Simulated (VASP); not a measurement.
# Pd in VASP: a series of runs

Pd is run at these levels: LDA; tasks: single point.

Program: VASP 6.6.1. These are calculated values, not measurements. Logs are shortened: lines on timing, memory, paths and dates and some standing lists are left out, and cuts for length are marked.

### 1 The cell of the first run

The cell holds a slab with vacuum, 5 atoms: a = 2.715 Å, b = 2.715 Å, c = 23.866 Å, α = 90.00°, β = 90.00°, γ = 120.00°.

### 2 Single point, LDA

INCAR reads:

```
SYSTEM = Pd
ALGO = Fast ; DIPOL = 0.5 0.5 0.500
EDIFF = 1E-6 ; ENCUT = 520
GGA = CA ; IDIPOL = 3
ISIF = 2 ; ISMEAR = 0
LASPH = .True. ; LCHARG = .False.
LDIPOL = .True. ; LREAL = .False.
LWAVE = .False. ; NBANDS = 33
NELM = 60 ; PREC = Accurate
SIGMA = 0.1
```

KPOINTS reads:

```
k-points
0
Gamma
  15 15 1
  0 0 0
```

POSCAR reads:

```
Pd
1.0
    2.7146126376      0.0000000000      0.0000000000
   -1.3573063188      2.3509235056      0.0000000000
    0.0000000000      0.0000000000     23.8658877487
Pd
5
Direct
    0.6666666667      0.3333333333      0.3142560662
    0.3333333333      0.6666666667      0.4071280331
    0.0000000000      0.0000000000      0.5000000000
    0.6666666667      0.3333333333      0.5928719669
    0.3333333333      0.6666666667      0.6857439338
```

Potentials or basis: VASP PAW LDA potentials, release 64 (Pd).

Started as:

```
$ cat potpaw_LDA.64/Pd/POTCAR > POTCAR
$ mpirun -np 1 vasp_std > vasp.out
```

OUTCAR:

```text
SYSTEM = Pd
   EDIFF = 1E-6
   ENCUT = 520
   GGA = CA
   ISIF = 2
   ISMEAR = 0
   LASPH = .True.
   LREAL = .False.
   NELM = 60
   PREC = Accurate

 ion  position               nearest neighbor table
   1  0.667  0.333  0.314-   2 2.71   2 2.71   2 2.71
   2  0.333  0.667  0.407-   3 2.71   1 2.71   1 2.71   3 2.71   3 2.71   1 2.71
   3  0.000  0.000  0.500-   2 2.71   4 2.71   4 2.71   2 2.71   4 2.71   2 2.71
   4  0.667  0.333  0.593-   5 2.71   3 2.71   5 2.71   3 2.71   3 2.71   5 2.71
   5  0.333  0.667  0.686-   4 2.71   4 2.71   4 2.71

  LATTYP: Found a hexagonal cell.
 ALAT       =     2.7146126376
 C/A-ratio  =     8.7916365739

  Lattice vectors:

 A1 = (   2.7146126376,   0.0000000000,   0.0000000000)
 A2 = (  -1.3573063188,   2.3509235056,   0.0000000000)
 A3 = (   0.0000000000,   0.0000000000,  23.8658877487)

Analysis of symmetry for initial positions (statically):
=====================================================================
 Subroutine PRICEL returns:
 Original cell was already a primitive cell.

 Routine SETGRP: Setting up the symmetry group for a
 hexagonal supercell.

 Subroutine GETGRP returns: Found 12 space group operations
 (whereof 12 operations were pure point group operations)
 out of a pool of 24 trial point group operations.

The static configuration has the point symmetry D_3d.

Analysis of symmetry for dynamics (positions and initial velocities):
=====================================================================
 Subroutine PRICEL returns:
 Original cell was already a primitive cell.

 Routine SETGRP: Setting up the symmetry group for a
 hexagonal supercell.

 Subroutine GETGRP returns: Found 12 space group operations
 (whereof 12 operations were pure point group operations)
 out of a pool of 24 trial point group operations.

The dynamic configuration has the point symmetry D_3d.

 Subroutine INISYM returns: Found 12 space group operations
 (whereof 12 operations are pure point group operations),
 and found     1 'primitive' translations

----------------------------------------------------------------------------------------

                                     Primitive cell

  volume of cell :     152.3084

  direct lattice vectors                    reciprocal lattice vectors
     2.714612638  0.000000000  0.000000000     0.368376683  0.212682377  0.000000000
    -1.357306319  2.350923506  0.000000000     0.000000000  0.425364755  0.000000000
     0.000000000  0.000000000 23.865887749     0.000000000  0.000000000  0.041900809

  length of vectors
     2.714612638  2.714612638 23.865887749     0.425364755  0.425364755  0.041900809

  position of ions in fractional coordinates (direct lattice)
     0.666666667  0.333333333  0.314256066
     0.333333333  0.666666667  0.407128033
     0.000000000  0.000000000  0.500000000
     0.666666667  0.333333333  0.592871967
     0.333333333  0.666666667  0.685743934

  ion indices of the primitive-cell ions
   primitive index   ion index
                 1           1
                 2           2
                 3           3
                 4           4
                 5           5

----------------------------------------------------------------------------------------

 KPOINTS: k-points

Automatic generation of k-mesh.
 Grid dimensions read from file:
 generate k-points for:   15   15    1

 Generating k-lattice:

  Cartesian coordinates                     Fractional coordinates (reciprocal lattice)
     0.024558446  0.014178825  0.000000000     0.066666667  0.000000000  0.000000000
     0.000000000  0.028357650  0.000000000     0.000000000  0.066666667  0.000000000
     0.000000000  0.000000000  0.041900809     0.000000000  0.000000000  1.000000000

  Length of vectors
     0.028357650  0.028357650  0.041900809

  Shift w.r.t. Gamma in fractional coordinates (k-lattice)
     0.000000000  0.000000000  0.000000000

 Subroutine IBZKPT returns following result:
 ===========================================

 Found     27 irreducible k-points:

 Following reciprocal coordinates:
            Coordinates               Weight
  0.000000  0.000000  0.000000      1.000000
  0.066667 -0.000000  0.000000      6.000000
  0.133333 -0.000000  0.000000      6.000000
  0.200000 -0.000000  0.000000      6.000000
  0.266667 -0.000000  0.000000      6.000000
  0.333333 -0.000000  0.000000      6.000000
[... 16 lines left out ...]
  0.333333  0.200000  0.000000     12.000000
  0.400000  0.200000  0.000000      6.000000
 [... further k-points ...]
   k-points           NKPTS =     27   k-points in BZ     NKDIM =     27   number of bands    NBANDS=     33
   number of dos      NEDOS =    301   number of ions     NIONS =      5
   total plane-waves  NPLWV =  72000
   dimension x,y,z NGX =    20 NGY =   20 NGZ =  180
   dimension x,y,z NGXF=    40 NGYF=   40 NGZF=  360
   ions per type =               5
   NGX,Y,Z   is equivalent  to a cutoff of  12.25, 12.25, 12.54 a.u.
   NGXF,Y,Z  is equivalent  to a cutoff of  24.50, 24.50, 25.08 a.u.
 SYSTEM =  Pd
   PREC   = accura    normal or accurate (medium, high low for compatibility)
   ISTART =      0    job   : 0-new  1-cont  2-samecut
   ICHARG =      2    charge: 1-file 2-atom 10-const
   ISPIN  =      1    spin polarized calculation?
   LNONCOLLINEAR =      F non collinear calculations
   LSORBIT =      F    spin-orbit coupling
   LASPH  =      T    aspherical Exc in radial PAW
   ENCUT  =  520.0 eV  38.22 Ry    6.18 a.u.   5.05  5.05 44.37*2*pi/ulx,y,z
   NELM   =     60;   NELMIN=  2; NELMDL= -5     # of ELM steps
   EDIFF  = 0.1E-05   stopping-criterion for ELM
   LREAL  =      F    real-space projection
   EDIFFG = 0.1E-04   stopping-criterion for IOM
   NSW    =      0    number of steps for IOM
   IBRION =     -1    ionic relax: 0-MD 1-quasi-New 2-CG
   NFREE  =      0    steps in history (QN), initial steepest desc. (CG)
   ISIF   =      2    stress and relaxation
   ISYM   =      2    0-nonsym 1-usesym 2-fastsym
   POTIM  = 0.5000    time-step for ionic-motion
   TEBEG  =    0.0;   TEEND  =   0.0 temperature during run
   PSTRESS=    0.0 pullay stress
   NELECT =      50.0000    total number of electrons
   NUPDOWN=      -1.0000    fix difference up-down
   EMIN   =  10.00;   EMAX   =-10.00  energy-range for DOS
   EFERMI =   0.00;   METHOD = LEGACY
   ISMEAR =     0;   SIGMA  =   0.10  broadening in eV -4-tet -1-fermi 0-gaus
   EFERMI_NEDOS =   21; number of points for ismear=-14 and -15
   IALGO  =     68    algorithm
   IMIX   =      4    mixing-type and parameters
     AMIX     =   0.40;   BMIX     =  1.00
     AMIX_MAG =   1.60;   BMIX_MAG =  1.00
  volume/ion in A,a.u.               =      30.46       205.57
  Fermi-wavevector in a.u.,A,eV,Ry     =   1.129337  2.134137 17.352895  1.275402
  Thomas-Fermi vector in A             =   2.266030
   LORBIT       =      0    0 simple, 1 ext, 2 COOP (PROOUT), +10 PAW based schemes
   GGA     = CA    functional components
   LHFCALC =     F    Hartree Fock is set to
   AEXX    =    0.0000 exact exchange contribution
   IVDW    =     0    specifies the selected vdW correction
   LEPSILON=     F    determine dielectric tensor
   LRPA    =     F    only Hartree local field effects (RPA)
 non-spin polarized calculation
 RMM-DIIS sequential band-by-band and
 Gauss-broadening in eV      SIGMA  =   0.10
  energy-cutoff  :      520.00
  volume of cell :      152.31
 maximum number of plane-waves:      4143
   NGX = 11   NGY = 11   NGZ = 89

 dipolmoment           0.000000      0.000000      0.000000 electrons x Angstroem

 number of electron      49.9999999 magnetization

 dipolmoment           0.000000      0.000000     -0.000000 electrons x Angstroem

 Free energy of the ion-electron system (eV)
  ---------------------------------------------------
  ext. energy  EPLUGINS =         0.00000000
  ---------------------------------------------------
  free energy    TOTEN  =       -31.01895401 eV

  energy without entropy =      -30.95219892  energy(sigma->0) =      -30.98557647

 E-fermi :   1.7755     XC(G=0):  -7.1690

 val. band max:        1.7744163213   @ k =   0.3333   0.2000   0.0000
 cond. band min:       1.7757780470   @ k =   0.2000   0.2000   0.0000
 fundamental gap:      0.0013617257
 Fermi energy:         1.7755262691

 k-point     1 :       0.0000    0.0000    0.0000
  band No.  band energies     occupation
      1      -5.4503      2.00000
      2      -4.5904      2.00000
      3      -3.9009      2.00000
      4      -3.6009      2.00000
      5      -3.5258      2.00000
      6      -1.3625      2.00000
[... 25 lines left out ...]
     32       7.1888      0.00000
     33       7.5800      0.00000

 k-point     2 :       0.0667   -0.0000    0.0000
  band No.  band energies     occupation
      1      -5.3039      2.00000
      2      -4.4489      2.00000
      3      -3.7753      2.00000
      4      -3.4694      2.00000
      5      -3.4005      2.00000
      6      -1.4606      2.00000
[... 25 lines left out ...]
     32       7.3072      0.00000
     33       7.7090      0.00000

 k-point     3 :       0.1333   -0.0000    0.0000
  band No.  band energies     occupation
      1      -4.8886      2.00000
      2      -4.0613      2.00000
      3      -3.4450      2.00000
      4      -3.1198      2.00000
      5      -3.0648      2.00000
      6      -1.7852      2.00000
[... 25 lines left out ...]
     32       7.6582      0.00000
     33       8.0970      0.00000

 k-point     4 :       0.2000   -0.0000    0.0000
  band No.  band energies     occupation
      1      -4.2964      2.00000
      2      -3.5801      2.00000
      3      -3.1204      2.00000
      4      -2.7775      2.00000
      5      -2.6310      2.00000
      6      -2.1925      2.00000
[... 673 lines left out ...]
     32      11.0489      0.00000
     33      11.3110      0.00000

 k-point    23 :       0.3333    0.2000    0.0000
  band No.  band energies     occupation
      1      -3.2345      2.00000
      2      -3.0247      2.00000
      3      -2.8726      2.00000
      4      -2.6797      2.00000
      5      -2.4761      2.00000
      6      -2.3925      2.00000
[... 25 lines left out ...]
     32      10.0844      0.00000
     33      10.6582      0.00000

 k-point    24 :       0.4000    0.2000    0.0000
  band No.  band energies     occupation
      1      -3.2902      2.00000
      2      -3.0255      2.00000
      3      -2.8995      2.00000
      4      -2.7170      2.00000
      5      -2.5050      2.00000
      6      -2.3918      2.00000
[... 25 lines left out ...]
     32       9.8101      0.00000
     33      10.2847      0.00000

 [... further k-points ...]

------------------------ aborting loop because EDIFF is reached ----------------------------------------

 vacuum level on the upper side and lower side of the slab       (xc-potential included)        -0.163        -0.163

  FORCE on cell =-STRESS in cart. coord.  units (eV):
  Direction    XX          YY          ZZ          XY          YZ          ZX
  --------------------------------------------------------------------------------------
  -------------------------------------------------------------------------------------
  Total       -2.5869536     -2.5869536     -0.1375881      0.0000000      0.0000000      0.0000000
  in kB      -27.2129273    -27.2129273     -1.4473294      0.0000000      0.0000000      0.0000000
  external PRESSURE =     -18.6243947 kB  Pullay stress =       0.0000000 kB

 VOLUME and BASIS-vectors are now :
 -----------------------------------------------------------------------------
  energy-cutoff  :      520.00
  volume of cell :      152.31
      direct lattice vectors                 reciprocal lattice vectors
     2.714612638  0.000000000  0.000000000     0.368376683  0.212682377  0.000000000
    -1.357306319  2.350923506  0.000000000     0.000000000  0.425364755  0.000000000
     0.000000000  0.000000000 23.865887749     0.000000000  0.000000000  0.041900809

 POSITION                                       TOTAL-FORCE (eV/Angst)
 -----------------------------------------------------------------------------------
      1.35731      0.78364      7.50000        -0.000000      0.000000     -0.023774
     -0.00000      1.56728      9.71647        -0.000000      0.000000      0.070386
      0.00000      0.00000     11.93294         0.000000      0.000000      0.000000
      1.35731      0.78364     14.14942         0.000000     -0.000000     -0.070386
     -0.00000      1.56728     16.36589         0.000000      0.000000      0.023774
 -----------------------------------------------------------------------------------
    total drift:                                0.000000     -0.000000     -0.000000

  FREE ENERGIE OF THE ION-ELECTRON SYSTEM (eV)
  ---------------------------------------------------
  free  energy   TOTEN  =       -31.0189540142 eV

  energy  without entropy=      -30.9521989194  energy(sigma->0) =      -30.98557647

 vacuum level on the upper side and lower side of the slab         7.292         7.292
```

Run time: 98 s. Hardware: 1 thread of Intel Xeon 6975P-C (Granite Rapids), shared host; peak memory 0.25 GiB.

What came out:

```
Free energy            : -31.0190 eV
Largest force          : 0.070 eV/Å
Band gap on the k mesh : zero (bands 25 and 26 overlap by 1.02 eV)
```

Forces on the atoms (eV/Å):
```
Pd   0.000  0.000 -0.024
Pd   0.000  0.000  0.070
Pd   0.000  0.000  0.000
Pd   0.000  0.000 -0.070
Pd   0.000  0.000  0.024
```

### 3 Single point, LDA

INCAR reads:

```
SYSTEM = Pd
  PREC = Accurate
  ENCUT = 520
  EDIFF = 1E-6
  ISMEAR = 0
  SIGMA = 0.1
  LREAL = .False.
  LASPH = .True.
  NELM = 80
  ALGO = Fast
  ISIF = 2
  LWAVE = .False.
  LCHARG = .True.
  LDIPOL = .True.
  IDIPOL = 3
  DIPOL = 0.5 0.5 0.500
  LELF = .True.
  LVHAR = .True.
  LVACPOTAV = .True.
  NBANDS = 33
```

KPOINTS reads:

```
regular mesh
0
Gamma
  15 15 1
  0 0 0
```

POSCAR reads:

```
Pd
1.0
    2.7146126376      0.0000000000      0.0000000000
   -1.3573063188      2.3509235056      0.0000000000
    0.0000000000      0.0000000000     23.8658877487
Pd
5
Direct
    0.6666666667      0.3333333333      0.3145780721
    0.3333333333      0.6666666667      0.4075674353
    0.0000000000      0.0000000000      0.4999999984
    0.6666666667      0.3333333333      0.5924325654
    0.3333333333      0.6666666667      0.6854219289
```

Potentials or basis: VASP PAW LDA potentials, release 64 (Pd).

Started as:

```
$ cat potpaw_LDA.64/Pd/POTCAR > POTCAR
$ mpirun -np 1 vasp_std > vasp.out
```

Wall time 96 s (1 thread of Intel Xeon 6975P-C (Granite Rapids), shared host); peak memory 0.26 GiB.

Results (log left out):

| Item | Value |
| --- | --- |
| Free energy | -31.0194 eV |
| Largest force | 0.007 eV/Å |
| Band gap on the k mesh | zero (bands 25 and 26 overlap by 1.02 eV) |

Forces on the atoms (eV/Å):
```
Pd   0.000  0.000 -0.007
Pd   0.000  0.000 -0.005
Pd   0.000  0.000  0.000
Pd   0.000  0.000  0.005
Pd   0.000  0.000  0.007
```

Levels at points of the mesh, in eV from the Fermi level:
| k point | band 23 | band 24 | band 25 | band 26 | band 27 | band 28 |
| --- | --- | --- | --- | --- | --- | --- |
| (0.00, 0.00, 0.00) | -1.20 | -0.81 | -0.81 | -0.31 | -0.31 | -0.05 |

[end of part 1 of 2]
